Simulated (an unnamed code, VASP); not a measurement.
One calculation of EuZn3, two programs

Contents of INCAR:

```
ALGO = Normal
EDIFF = 1E-6
ENCUT = 520
GGA = PE
ISIF = 2
ISMEAR = 0
ISPIN = 2
LASPH = True
LCHARG = False
LDAU = True
LDAUJ = 0 0
LDAUL = 3 -1
LDAUPRINT = 1
LDAUTYPE = 2
LDAUU = 6 0
LMAXMIX = 6
LORBIT = 11
LREAL = False
LWAVE = False
MAGMOM = 7.63 0.07 0.07 0.07
NBANDS = 38
NELM = 150
PREC = Accurate
SIGMA = 0.05
```

Contents of KPOINTS:

```
k-points
0
Gamma
  6 6 6
```

POSCAR

```
EuZn3
1.0
    4.4128504548      0.0000000000      0.0000000000
    0.0000000000      4.4128504548      0.0000000000
    0.0000000000      0.0000000000      4.4128504548
Eu Zn
1 3
Direct
    0.0000000000      0.0000000000      0.0000000000
    0.0000000000      0.5000000000      0.5000000000
    0.5000000000      0.5000000000      0.0000000000
    0.5000000000      0.0000000000      0.5000000000
```

Input for the unnamed code:

```yaml
crystal:
  lattice:
    - [4.4128504548, 0.0, 0.0]
    - [0.0, 4.4128504548, 0.0]
    - [0.0, 0.0, 4.4128504548]
  atoms:
    - { symbol: Eu, position: [0.0, 0.0, 0.0], spin: 7.64 }
    - { symbol: Zn, position: [0.0, 0.5, 0.5] }
    - { symbol: Zn, position: [0.5, 0.5, 0.0] }
    - { symbol: Zn, position: [0.5, 0.0, 0.5] }
basis:
  ecutwfc: 420
  ecutrho_ratio: 4
kpoints:
  mp_grid: { grid: [6, 6, 6] }
hamiltonian:
  xc: pbe
  hubbard:
    sites:
      - { species: Eu, l: f, u_eff: 6.0, starting_ns: start.occupation_matrices }
    ns_hold: { iters: 6 }
scf:
  occupations: { method: gaussian, width: 0.05 }
  lower_state_search: "off"
output:
  forces: true
  stress: true
  eigenvalues: true
  populations: true
  hubbard: { sites: [{ species: Eu, l: f }] }
magnetization:
  spin_polarized: true
```

Alike in both runs: task single point; functional PBE; k mesh 6 × 6 × 6; occupations gaussian, width 0.05 eV; collinear spin; Hubbard terms Eu f U = 6.0 eV.

```csv
,VASP,unnamed code
version,VASP 6.6.1,unnamed code
potentials or method,"VASP PAW PBE potentials, release 64 (Eu, Zn)","scalar-relativistic, plane waves, PAW"
plane-wave cutoff (eV),520,420
valence electrons in the cell,53,53
```

VASP gave:

```
gap on the k mesh at the Fermi level (eV)                     : none
pressure (GPa)                                                : 1.9
net moment per atom (μB)                                      : 1.89
size of the moment on the site where the two differ most (μB) : 6.77
```

Estimate the unnamed code's values.

gap on the k mesh at the Fermi level (eV): none; pressure (GPa): 1.6; net moment per atom (μB): 1.89; size of the moment on the site where the two differ most (μB): 6.94.

Site moments also hang on the region over which each program counts them. The programs project onto different local orbitals, so the same U acts differently, and such runs can settle in different states. A gap of «none» marks a metal or a gap that the smearing closes. The unnamed code's warnings: filled band counts differ across k points.

Spin-orbit coupling is off throughout.

Run times:

|  | unnamed code | VASP |
| --- | --- | --- |
| wall time | 8.1 s | not given |
| run on | 2 threads | 1 core |
| processor | Arm Neoverse V2 | Intel Xeon 6975P-C (Granite Rapids) |
| launch command | `dft run input.yaml --threads 2 --pin off --max-ram 2662MiB --backend cpu --events-out ev --progress --plain --runs-dir out` | `mpirun -np 1 vasp_std > vasp.out` |

Each run was timed once on a host shared with other jobs, which can slow it. A time includes anything else that the run computed. The unnamed code was a development build.
